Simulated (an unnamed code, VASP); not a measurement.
## Hg in VASP and in the unnamed code

```
Hg
1.0
     2.18177   -2.15631    0.00000
     2.18177    2.15631    0.00000
     0.00000    0.00000    6.17284
Hg
2
Direct
  0.49603 0.50397 0.25000
  0.50397 0.49603 0.75000
```

Change from the starting cell: the structure that the rattled cell fell into.

Alike in both runs: task relaxation of cell and atoms; functional PBE; k mesh 18 × 18 × 10; occupations gaussian, width 0.1 eV; no spin polarisation.

|  | VASP | unnamed code |
| --- | --- | --- |
| version | VASP 6.6.1 | unnamed code |
| potentials or method | VASP PAW PBE potentials, release 64 (Hg) | scalar-relativistic, plane waves, PAW |
| plane-wave cutoff (eV) | 600 | 420 |
| valence electrons in the cell | 24 | 40 |

|  | VASP | unnamed code | unnamed code less VASP |
| --- | --- | --- | --- |
| gap on the k mesh at the Fermi level, each at its own relaxed structure (eV) | none | none | - |
| relaxed volume (Å³/atom) | 30.08 | 29.73 | -0.356 |
| relaxed length of the cell vector where the two differ most in proportion (Å) | 6.220 | 6.189 | -0.0308 |

A gap of «none» marks a metal or a gap that the smearing closes. VASP's potentials hold 24 valence electrons a cell and the unnamed code's 40, so a difference there can come from the potentials and not from the codes.

Neither program's run includes spin-orbit coupling.

Run times:

- unnamed code: 65 s of wall time on 1 thread of an Intel Xeon 6975P-C (Granite Rapids), started by `dft run input.yaml --threads 1 --pin off --max-ram 2560MiB --backend cpu --events-out ev --progress --plain --runs-dir out`.

Each run was timed once on a host shared with other jobs, which can slow it. The unnamed code's time covers its whole relaxation, of 4 steps. The unnamed code was a development build.
